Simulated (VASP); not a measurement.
# Se (P3_121) in VASP: notebook, part 2 of 2

VASP 6.6.1.

### 5 Single point, PBEsol

Input file INCAR:

```
SYSTEM = Se
PREC = Accurate
ENCUT = 500
EDIFF = 1E-6
ISMEAR = -1
SIGMA = 0.05
LREAL = .False.
LASPH = .True.
NELM = 120
ALGO = Normal
ISIF = 2
LWAVE = .False.
LCHARG = .False.
GGA = PS
NBANDS = 16
GGA_COMPAT = .False.
```

Input file KPOINTS:

```
Automatic mesh
0
Gamma
  7 7 6
  0 0 0
```

Input file POSCAR:

```
Se
1.0
    4.2814113462      0.0000000000      0.0000000000
   -2.1407056731      3.7078109899      0.0000000000
    0.0000000000      0.0000000000      5.1517440000
Se
3
Direct
    0.7746000000      0.7746000000      0.0000000000
    0.0000000000      0.2254000000      0.6666666667
    0.2254000000      0.0000000000      0.3333333333
```

Potentials or basis: VASP PAW PBE potentials, release 64 (Se).

Run with:

```bash
$ cat potpaw_PBE.64/Se/POTCAR > POTCAR
$ mpirun -np 1 vasp_std > vasp.out
```

OUTCAR:

```text
SYSTEM = Se
   PREC = Accurate
   ENCUT = 500
   EDIFF = 1E-6
   ISMEAR = -1
   LREAL = .False.
   LASPH = .True.
   NELM = 120
   ISIF = 2
   GGA = PS

 ion  position               nearest neighbor table
   1  0.775  0.775  0.000-   3 2.40   2 2.40
   2  0.000  0.225  0.667-   1 2.40   3 2.40
   3  0.225  0.000  0.333-   1 2.40   2 2.40

  LATTYP: Found a hexagonal cell.
 ALAT       =     4.2814113462
 C/A-ratio  =     1.2032817180

  Lattice vectors:

 A1 = (   4.2814113462,   0.0000000000,   0.0000000000)
 A2 = (  -2.1407056731,   3.7078109899,   0.0000000000)
 A3 = (   0.0000000000,   0.0000000000,   5.1517440000)

Analysis of symmetry for initial positions (statically):
=====================================================================
 Subroutine PRICEL returns:
 Original cell was already a primitive cell.

 Routine SETGRP: Setting up the symmetry group for a
 hexagonal supercell.

 Subroutine GETGRP returns: Found  6 space group operations
 (whereof  2 operations were pure point group operations)
 out of a pool of 24 trial point group operations.

The static configuration has the point symmetry C_2 .
 The point group associated with its full space group is D_3 .

Analysis of symmetry for dynamics (positions and initial velocities):
=====================================================================
 Subroutine PRICEL returns:
 Original cell was already a primitive cell.

 Routine SETGRP: Setting up the symmetry group for a
 hexagonal supercell.

 Subroutine GETGRP returns: Found  6 space group operations
 (whereof  2 operations were pure point group operations)
 out of a pool of 24 trial point group operations.

The dynamic configuration has the point symmetry C_2 .
 The point group associated with its full space group is D_3 .

 Subroutine INISYM returns: Found  6 space group operations
 (whereof  2 operations are pure point group operations),
 and found     1 'primitive' translations
[... 115 lines left out ...]
   IMIX   =      4    mixing-type and parameters
     AMIX     =   0.40;   BMIX     =  1.00
     AMIX_MAG =   1.60;   BMIX_MAG =  1.00
  volume/ion in A,a.u.               =      27.26       183.96
  Fermi-wavevector in a.u.,A,eV,Ry     =   0.988430  1.867862 13.292817  0.976995
  Thomas-Fermi vector in A             =   2.119956
   LORBIT       =      0    0 simple, 1 ext, 2 COOP (PROOUT), +10 PAW based schemes
   GGA     = PS    functional components
   LHFCALC =     F    Hartree Fock is set to
   AEXX    =    0.0000 exact exchange contribution
   IVDW    =     0    specifies the selected vdW correction
   LEPSILON=     F    determine dielectric tensor
   LRPA    =     F    only Hartree local field effects (RPA)
 non-spin polarized calculation
  energy-cutoff  :      500.00
  volume of cell :       81.78
 maximum number of plane-waves:      2101
 NGX is ok and might be reduce to    32

 number of electron      17.9999999 magnetization

 Free energy of the ion-electron system (eV)
  ---------------------------------------------------
  ext. energy  EPLUGINS =         0.00000000
  ---------------------------------------------------
  free energy    TOTEN  =       -11.49415083 eV

  energy without entropy =      -11.49414323  energy(sigma->0) =      -11.49414703

 E-fermi :   2.9330     XC(G=0):  -9.0625

 val. band max:        2.4999215332   @ k =   0.4286   0.1429   0.5000
 cond. band min:       3.3621502458   @ k =   0.2857   0.2857   0.5000
 fundamental gap:      0.8622287126
 Fermi energy:         2.9329886653

 k-point     1 :       0.0000    0.0000    0.0000
  band No.  band energies     occupation
      1     -13.1827      2.00000
      2      -9.2521      2.00000
      3      -9.2521      2.00000
      4      -1.1604      2.00000
      5      -1.1604      2.00000
      6      -0.9856      2.00000
[... 433 lines left out ...]
      3      -7.8899      2.00000
      4      -2.6057      2.00000
      5      -1.7680      2.00000
      6      -0.9098      2.00000
[... 8 lines left out ...]
     15       9.9351      0.00000
     16      10.6872      0.00000

 [... further k-points ...]

------------------------ aborting loop because EDIFF is reached ----------------------------------------

  FORCE on cell =-STRESS in cart. coord.  units (eV):
  Direction    XX          YY          ZZ          XY          YZ          ZX
  --------------------------------------------------------------------------------------
  -------------------------------------------------------------------------------------
  Total       -0.3761482     -0.3761482     -0.7619329      0.0000000     -0.0000000     -0.0000000
  in kB       -7.3690373     -7.3690373    -14.9268610      0.0000000     -0.0000000     -0.0000000
  external PRESSURE =      -9.8883119 kB  Pullay stress =       0.0000000 kB

 VOLUME and BASIS-vectors are now :
 -----------------------------------------------------------------------------
  energy-cutoff  :      500.00
  volume of cell :       81.78
      direct lattice vectors                 reciprocal lattice vectors
     4.281411346  0.000000000  0.000000000     0.233567840  0.134850455  0.000000000
    -2.140705673  3.707810990  0.000000000     0.000000000  0.269700911  0.000000000
     0.000000000  0.000000000  5.151744000     0.000000000  0.000000000  0.194109024

 POSITION                                       TOTAL-FORCE (eV/Angst)
 -----------------------------------------------------------------------------------
      1.65819      2.87207      0.00000        -0.123966     -0.214716     -0.000000
     -0.48252      0.83574      3.43450        -0.123966      0.214716     -0.000000
      0.96503      0.00000      1.71725         0.247933     -0.000000      0.000000
 -----------------------------------------------------------------------------------
    total drift:                               -0.000001     -0.000001     -0.000000

  FREE ENERGIE OF THE ION-ELECTRON SYSTEM (eV)
  ---------------------------------------------------
  free  energy   TOTEN  =       -11.4941508287 eV

  energy  without entropy=      -11.4941432322  energy(sigma->0) =      -11.49414703
```

Run time: 22 s. Hardware: 1 thread of Intel Xeon Platinum 8375C at 2.90GHz (Ice Lake), shared host; peak memory 0.2 GiB.

What came out:

```yaml
Free_energy: -11.4942 eV
Pressure: -1.0 GPa
Largest_force: 0.248 eV/Å
Band_gap_on_the_k_mesh: 0.86 eV (least direct gap 1.11 eV)
```

Forces in eV/Å, atoms in the order of the input:
```
Se  -0.124 -0.215  0.000
Se  -0.124  0.215  0.000
Se   0.248  0.000  0.000
```

Stress tensor (GPa, compression positive):
```
-0.74  0.00  0.00
 0.00 -0.74  0.00
 0.00  0.00 -1.49
```

Caveat: the PAW data sets were made with another functional, which shifts forces and pressure a little.

### 6 Single point, PBEsol, non-collinear spin, zero start, spin-orbit coupling

Input file INCAR:

```
  PREC = Accurate
  ENCUT = 520
  EDIFF = 1E-7
  ISMEAR = -1
  SIGMA = 0.05
  LREAL = False
  LASPH = True
  NELM = 150
  ALGO = Normal
  ISIF = 2
  LWAVE = False
  LCHARG = False
  MAGMOM = 0 0 0 0 0 0 0 0 0
  LORBIT = 11
  LSORBIT = True
  GGA_COMPAT = False
  LORBMOM = True
  GGA = PS
  NBANDS = 31
```

Input file KPOINTS:

```
Automatic mesh
0
Gamma
  7 7 6
```

Input file POSCAR:

```
Se
1.0
    4.3662000000      0.0000000000      0.0000000000
   -2.1831000000      3.7812401180      0.0000000000
    0.0000000000      0.0000000000      4.9536000000
Se
3
Direct
    0.7746000000      0.7746000000      0.0000000000
    0.0000000000      0.2254000000      0.6666666667
    0.2254000000      0.0000000000      0.3333333333
```

Potentials or basis: VASP PAW PBE potentials, release 64 (Se).

Run with:

```bash
$ cat potpaw_PBE.64/Se/POTCAR > POTCAR
$ mpirun -np 1 vasp_ncl > vasp.out
```

It took 3.8 min on 1 thread of Intel Xeon Platinum 8259CL at 2.50GHz (Skylake/Cascade Lake), shared host; peak memory 0.47 GiB.

It converged, with:

```
Free energy                                           : -11.5537 eV
Pressure                                              : 0.4 GPa
Largest force                                         : 0.347 eV/Å
Net moment                                            : 0.00 μB per cell
Valence electrons inside the program's atomic spheres : Se 3.74
```

Forces in eV/Å, atoms in the order of the input:
```
Se  -0.174 -0.301  0.000
Se  -0.174  0.301  0.000
Se   0.347  0.000  0.000
```

Stress tensor (GPa, compression positive):
```
-0.10  0.00  0.00
 0.00 -0.10  0.00
 0.00  0.00  1.51
```

Moments on the atoms (μB; x, y, z):
```
Se  0.00 0.00 0.00
Se  0.00 0.00 0.00
Se  0.00 0.00 0.00
```

Caveat: the PAW data sets were made with another functional, which shifts forces and pressure a little.

### 7 The runs side by side

| spin | cell | cutoff (eV) | gap on the mesh (eV) | pressure (GPa) | largest force (eV/Å) |
| --- | --- | --- | --- | --- | --- |
| off | a = 4.456, b = 4.456, c = 4.755 Å, angles 90.0, 90.0, 120.0°, 3 atoms | 500 | 1.00 | 1.6 | 0.43 |
| off | a = 4.411, b = 4.411, c = 4.855 Å, angles 90.0, 90.0, 120.0°, 3 atoms | 500 | 1.07 | 1.0 | 0.38 |
| off | a = 4.323, b = 4.323, c = 5.053 Å, angles 90.0, 90.0, 120.0°, 3 atoms | 500 | 1.01 | -0.3 | 0.29 |
| off | a = 4.281, b = 4.281, c = 5.152 Å, angles 90.0, 90.0, 120.0°, 3 atoms | 500 | 0.86 | -1.0 | 0.25 |
| non-collinear, zero start, SOC | a = 4.366, b = 4.366, c = 4.954 Å, angles 90.0, 90.0, 120.0°, 3 atoms | 520 | - | 0.4 | 0.35 |

Alike in all rows: task single point; level PBEsol; potentials or basis VASP PAW PBE potentials, release 64 (Se); k mesh 7 × 7 × 6; smearing fermi-dirac 0.05 eV.

Caveats: the PAW data sets were made with another functional, which shifts forces and pressure a little.

Total energies depend on the potentials used, so only differences within one code and one set of settings carry meaning.
